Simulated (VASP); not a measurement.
# ZnSe (F-43m) in VASP: single point with PBE

Aim: the single point of ZnSe with PBE.

Program: VASP 6.6.1. These are calculated values, not measurements. Logs are shortened: lines on timing, memory, paths and dates and some standing lists are left out, and cuts for length are marked.

### 1 The cell of the first run

Symmetry: F-43m, No. 216, cubic system. The conventional cell has a = 5.733 Å, b = 5.733 Å, c = 5.733 Å, α = 90.00°, β = 90.00°, γ = 90.00°. Within 3.3 Å of Zn (site symmetry -43m) lie 4 Se at 2.48 Å. Se (site symmetry -43m) has 4 Zn at 2.48 Å within 3.3 Å.

### 2 Single point, PBE

INCAR reads:

```
SYSTEM = ZnSe
  ALGO = Normal
  EDIFF = 1E-6
  ENCUT = 500
  GGA = PE
  GGA_COMPAT = .FALSE.
  ISIF = 2
  ISMEAR = 0
  LASPH = .TRUE.
  LCHARG = .TRUE.
  LELF = .TRUE.
  LREAL = .FALSE.
  LVHAR = .TRUE.
  LWAVE = .FALSE.
  NBANDS = 16
  NELM = 120
  PREC = Accurate
  SIGMA = 0.02
```

KPOINTS reads:

```
k-points
0
G
  8 8 8
  0 0 0
```

POSCAR reads:

```
ZnSe
1.0
    0.0000000000      2.8664359634      2.8664359634
    2.8664359634      0.0000000000      2.8664359634
    2.8664359634      2.8664359634      0.0000000000
Zn Se
1 1
Direct
    0.0000000000      0.0000000000      0.0000000000
    0.2500000000      0.2500000000      0.2500000000
```

Potentials or basis: VASP PAW PBE potentials, release 64 (Zn, Se).

Launch:

```
cat potpaw_PBE.64/Zn/POTCAR potpaw_PBE.64/Se/POTCAR > POTCAR
mpirun -np 1 vasp_std > vasp.out
```

OUTCAR:

```text
SYSTEM = ZnSe
   EDIFF = 1E-6
   ENCUT = 500
   GGA = PE
   ISIF = 2
   ISMEAR = 0
   LASPH = .TRUE.
   LREAL = .FALSE.
   NELM = 120
   PREC = Accurate

 ion  position               nearest neighbor table
   1  0.000  0.000  0.000-   2 2.48   2 2.48   2 2.48   2 2.48
   2  0.250  0.250  0.250-   1 2.48   1 2.48   1 2.48   1 2.48

  LATTYP: Found a face centered cubic cell.
 ALAT       =     5.7328719268

  Lattice vectors:

 A1 = (   0.0000000000,   2.8664359634,   2.8664359634)
 A2 = (   2.8664359634,   0.0000000000,   2.8664359634)
 A3 = (   2.8664359634,   2.8664359634,   0.0000000000)

Analysis of symmetry for initial positions (statically):
=====================================================================
 Subroutine PRICEL returns:
 Original cell was already a primitive cell.

 Routine SETGRP: Setting up the symmetry group for a
 face centered cubic supercell.

 Subroutine GETGRP returns: Found 24 space group operations
 (whereof 24 operations were pure point group operations)
 out of a pool of 48 trial point group operations.

The static configuration has the point symmetry T_d .

Analysis of symmetry for dynamics (positions and initial velocities):
=====================================================================
 Subroutine PRICEL returns:
 Original cell was already a primitive cell.

 Routine SETGRP: Setting up the symmetry group for a
 face centered cubic supercell.

 Subroutine GETGRP returns: Found 24 space group operations
 (whereof 24 operations were pure point group operations)
 out of a pool of 48 trial point group operations.

The dynamic configuration has the point symmetry T_d .

 Subroutine INISYM returns: Found 24 space group operations
 (whereof 24 operations are pure point group operations),
 and found     1 'primitive' translations

----------------------------------------------------------------------------------------

                                     Primitive cell

  volume of cell :      47.1039

  direct lattice vectors                    reciprocal lattice vectors
     0.000000000  2.866435963  2.866435963    -0.174432643  0.174432643  0.174432643
     2.866435963  0.000000000  2.866435963     0.174432643 -0.174432643  0.174432643
     2.866435963  2.866435963  0.000000000     0.174432643  0.174432643 -0.174432643

  length of vectors
     4.053752615  4.053752615  4.053752615     0.302126200  0.302126200  0.302126200

  position of ions in fractional coordinates (direct lattice)
[... 79 lines left out ...]
   EDIFF  = 0.1E-05   stopping-criterion for ELM
   LREAL  =      F    real-space projection
   EDIFFG = 0.1E-04   stopping-criterion for IOM
   NSW    =      0    number of steps for IOM
   IBRION =     -1    ionic relax: 0-MD 1-quasi-New 2-CG
   NFREE  =      0    steps in history (QN), initial steepest desc. (CG)
   ISIF   =      2    stress and relaxation
   ISYM   =      2    0-nonsym 1-usesym 2-fastsym
   POTIM  = 0.5000    time-step for ionic-motion
   TEBEG  =    0.0;   TEEND  =   0.0 temperature during run
   PSTRESS=    0.0 pullay stress
   NELECT =      18.0000    total number of electrons
   NUPDOWN=      -1.0000    fix difference up-down
   EMIN   =  10.00;   EMAX   =-10.00  energy-range for DOS
   EFERMI =   0.00;   METHOD = LEGACY
   ISMEAR =     0;   SIGMA  =   0.02  broadening in eV -4-tet -1-fermi 0-gaus
   EFERMI_NEDOS =   21; number of points for ismear=-14 and -15
   IALGO  =     38    algorithm
   IMIX   =      4    mixing-type and parameters
     AMIX     =   0.40;   BMIX     =  1.00
     AMIX_MAG =   1.60;   BMIX_MAG =  1.00
  volume/ion in A,a.u.               =      23.55       158.94
  Fermi-wavevector in a.u.,A,eV,Ry     =   1.187992  2.244979 19.202234  1.411324
  Thomas-Fermi vector in A             =   2.324131
   LORBIT       =      0    0 simple, 1 ext, 2 COOP (PROOUT), +10 PAW based schemes
   GGA     = PE    functional components
   LHFCALC =     F    Hartree Fock is set to
   AEXX    =    0.0000 exact exchange contribution
   IVDW    =     0    specifies the selected vdW correction
   LEPSILON=     F    determine dielectric tensor
   LRPA    =     F    only Hartree local field effects (RPA)
 non-spin polarized calculation
 Gauss-broadening in eV      SIGMA  =   0.02
  energy-cutoff  :      500.00
  volume of cell :       47.10
 maximum number of plane-waves:      1243
 NGX is ok and might be reduce to    30

 number of electron      18.0000017 magnetization

 Free energy of the ion-electron system (eV)
  ---------------------------------------------------
  ext. energy  EPLUGINS =         0.00000000
  ---------------------------------------------------
  free energy    TOTEN  =        -6.03233161 eV

  energy without entropy =       -6.03233161  energy(sigma->0) =       -6.03233161

 E-fermi :   1.4103     XC(G=0):  -9.1656

 val. band max:        1.3246331416   @ k =   0.0000   0.0000   0.0000
 cond. band min:       2.4780636907   @ k =   0.0000   0.0000   0.0000
 fundamental gap:      1.1534305491
 Fermi energy:         1.4103267337

 k-point     1 :       0.0000    0.0000    0.0000
  band No.  band energies     occupation
      1     -11.7201      2.00000
      2      -5.1024      2.00000
      3      -5.1024      2.00000
      4      -5.1024      2.00000
      5      -4.7631      2.00000
      6      -4.7631      2.00000
[... 433 lines left out ...]
      3      -4.9721      2.00000
      4      -4.7900      2.00000
      5      -4.7561      2.00000
      6      -4.5695      2.00000
[... 8 lines left out ...]
     15      13.9458      0.00000
     16      14.7366      0.00000

 [... further k-points ...]

------------------------ aborting loop because EDIFF is reached ----------------------------------------

  FORCE on cell =-STRESS in cart. coord.  units (eV):
  Direction    XX          YY          ZZ          XY          YZ          ZX
  --------------------------------------------------------------------------------------
  -------------------------------------------------------------------------------------
  Total        0.0599678      0.0599678      0.0599678      0.0000000      0.0000000     -0.0000000
  in kB        2.0397260      2.0397260      2.0397260      0.0000000      0.0000000     -0.0000000
  external PRESSURE =       2.0397260 kB  Pullay stress =       0.0000000 kB

 VOLUME and BASIS-vectors are now :
 -----------------------------------------------------------------------------
  energy-cutoff  :      500.00
  volume of cell :       47.10
      direct lattice vectors                 reciprocal lattice vectors
     0.000000000  2.866435963  2.866435963    -0.174432643  0.174432643  0.174432643
     2.866435963  0.000000000  2.866435963     0.174432643 -0.174432643  0.174432643
     2.866435963  2.866435963  0.000000000     0.174432643  0.174432643 -0.174432643

 POSITION                                       TOTAL-FORCE (eV/Angst)
 -----------------------------------------------------------------------------------
      0.00000      0.00000      0.00000        -0.000000     -0.000000     -0.000000
      1.43322      1.43322      1.43322         0.000000      0.000000      0.000000
 -----------------------------------------------------------------------------------
    total drift:                               -0.000000     -0.000000     -0.000001

  FREE ENERGIE OF THE ION-ELECTRON SYSTEM (eV)
  ---------------------------------------------------
  free  energy   TOTEN  =        -6.0323316058 eV

  energy  without entropy=       -6.0323316058  energy(sigma->0) =       -6.03233161
```

Wall time 27 s (1 thread of Intel Xeon 8481C, shared host); peak memory 0.18 GiB.

Results:

* Free energy: -6.0323 eV
* Pressure: 0.2 GPa
* Band gap on the k mesh: 1.15 eV
